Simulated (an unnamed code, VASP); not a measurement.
SbBr2 in VASP and in the unnamed code

```xyz
6
Lattice="6.4522 0.0000 0.0000 0.0000 6.4522 0.0000 0.0000 0.0000 6.4522" Properties=species:S:1:pos:R:3 pbc="T T T"
Sb    0.0000    0.0000    0.0000
Sb    3.2261    3.2261    3.2261
Br    1.6130    1.6130    1.6130
Br    1.6130    4.8391    4.8391
Br    4.8391    4.8391    1.6130
Br    4.8391    1.6130    4.8391
```

Alike in both runs: task relaxation of cell and atoms; functional PBE; k mesh 6 × 6 × 6; occupations gaussian, width 0.1 eV; no spin polarisation.

```csv
,VASP,unnamed code
version,VASP 6.6.1,unnamed code
potentials or method,"VASP PAW PBE potentials, release 64 (Sb, Br)","scalar-relativistic, plane waves, PAW"
plane-wave cutoff (eV),600,420
valence electrons in the cell,38,58
```

|  | VASP | unnamed code | unnamed code less VASP |
| --- | --- | --- | --- |
| gap on the k mesh at the Fermi level, each at its own relaxed structure (eV) | none | none | - |
| relaxed volume (Å³/atom) | 44.77 | 44.88 | +0.115 |
| relaxed length of the cell vector where the two differ most in proportion (Å) | 6.452 | 6.458 | +0.0055 |

A gap of «none» marks a metal or a gap that the smearing closes. VASP's potentials hold 38 valence electrons a cell and the unnamed code's 58, so a difference there can come from the potentials and not from the codes.

Spin-orbit coupling is off throughout. Noted on VASP's run: the relaxation stopped at its first step, so nothing moved.

Run times:

- unnamed code: 23 s of wall time on 1 thread of an Intel Xeon 6975P-C (Granite Rapids), started by `dft run input.yaml --threads 1 --pin off --max-ram 2560MiB --backend cpu --events-out ev --progress --plain --runs-dir out`.

Each time is that of a single run on a shared host, so it is rough. The unnamed code's time covers its whole relaxation, of 3 steps. The unnamed code was a development build. These times show the scale of the cost.
